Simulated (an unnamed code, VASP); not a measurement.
## One calculation of MgO, two programs

The input INCAR:

```
ALGO     = Normal         # electronic algorithm
EDIFF    = 1E-6           # SCF threshold, eV
ENCUT    = 520            # plane-wave cutoff, eV
GGA      = PE             # functional
ISIF     = 2              # what is computed and relaxed
ISMEAR   = 0              # smearing method
LASPH    = T              # aspherical terms in the spheres
LCHARG   = F              # write CHGCAR
LREAL    = F              # projectors in reciprocal space
LWAVE    = F              # write WAVECAR
NBANDS   = 36             # bands
NELM     = 100            # most SCF steps
PREC     = Accurate       # precision mode
SIGMA    = 0.05           # smearing width, eV
```

KPOINTS

```
k-points
0
Gamma
  7 7 2
```

Contents of POSCAR:

```
MgO
1.0
   -3.5213164963      0.0000000000      0.0000000000
   -1.7606582481     -3.0495495406      0.0000000000
   -1.0270506448     -1.2706456419     12.7181472718
Mg O
6 6
Direct
    0.6597208333      0.6319375000      0.0833500000
    0.6319430556      0.4930486111      0.4166833333
    0.6041652778      0.3541597222      0.7500166667
    0.2569430556     -0.0486180556      0.9166833333
    0.3124986111      0.2291597222      0.2500166667
    0.2847208333      0.0902708333      0.5833500000
    0.5902763889      0.2847152778      0.9166833333
    0.6458319444      0.5624930556      0.2500166667
    0.6180541667      0.4236041667      0.5833500000
    0.3263875000      0.2986041667      0.0833500000
    0.2986097222      0.1597152778      0.4166833333
    0.2708319444      0.0208263889      0.7500166667
```

Input for the unnamed code:

```yaml
crystal:
  lattice:
    - [-3.5213164963, 0.0, 0.0]
    - [-1.7606582481, -3.0495495406, 0.0]
    - [-1.0270506448, -1.2706456419, 12.7181472718]
  atoms:
    - { symbol: Mg, position: [0.6597208333, 0.6319375, 0.08335] }
    - { symbol: Mg, position: [0.6319430556, 0.4930486111, 0.4166833333] }
    - { symbol: Mg, position: [0.6041652778, 0.3541597222, 0.7500166667] }
    - { symbol: Mg, position: [0.2569430556, -0.0486180556, 0.9166833333] }
    - { symbol: Mg, position: [0.3124986111, 0.2291597222, 0.2500166667] }
    - { symbol: Mg, position: [0.2847208333, 0.0902708333, 0.58335] }
    - { symbol: O, position: [0.5902763889, 0.2847152778, 0.9166833333] }
    - { symbol: O, position: [0.6458319444, 0.5624930556, 0.2500166667] }
    - { symbol: O, position: [0.6180541667, 0.4236041667, 0.58335] }
    - { symbol: O, position: [0.3263875, 0.2986041667, 0.08335] }
    - { symbol: O, position: [0.2986097222, 0.1597152778, 0.4166833333] }
    - { symbol: O, position: [0.2708319444, 0.0208263889, 0.7500166667] }
basis:
  ecutwfc: 520.0
kpoints:
  mp_grid: { grid: [7, 7, 2] }
hamiltonian:
  xc: pbe
  pseudopotentials: { kind: paw, paw: { folder: soft_1 } }
scf:
  occupations: { method: gaussian, width: 0.05 }
output:
  forces: true
  stress: true
  eigenvalues: true
```

Alike in both runs: task single point; functional PBE; k mesh 7 × 7 × 2; occupations gaussian, width 0.05 eV; no spin polarisation.

|  | VASP | unnamed code |
| --- | --- | --- |
| version | VASP 6.6.1 | unnamed code |
| potentials or method | VASP PAW PBE potentials, release 64 (Mg, O) | scalar-relativistic, plane waves, PAW |
| plane-wave cutoff (eV) | 520 | 520 |
| valence electrons in the cell | 48 | 96 |

|  | VASP | unnamed code | unnamed code less VASP |
| --- | --- | --- | --- |
| gap on the k mesh at the Fermi level (eV) | 1.78 | 1.82 | +0.033 |
| least direct gap on the mesh (eV) | 1.78 | 1.82 | +0.033 |
| pressure (GPa) | 0.7 | 1.2 | +0.51 |
| traceless stress, the component that is largest in VASP (GPa) | 8.99 | 8.97 | -0.017 |
| rms of the force components (eV/Å) | 0.786 | 0.779 | -0.0066 |

Atom by atom the forces differ by 0.011 eV/Å (rms over components). The functional is the same, so the differences come from potentials, cutoffs and numerics. VASP's potentials hold 48 valence electrons a cell and the unnamed code's 96, so a difference there can come from the potentials and not from the codes.

Time and hardware:

|  | unnamed code | VASP |
| --- | --- | --- |
| wall time | 30 s | not given |
| run on | 2 threads | 1 core |
| processor | Arm Neoverse N1 | Intel Xeon 6975P-C (Granite Rapids) |
| launch command | `dft run input.yaml --threads 2 --pin off --max-ram 4096MiB --backend cpu --events-out ev --progress --plain --runs-dir out` | `mpirun -np 1 vasp_std > vasp.out` |

Each time is that of a single run on a shared host, so it is rough. A run may also have computed things that aren't shown. The unnamed code was a development build. These times show the scale of the cost.
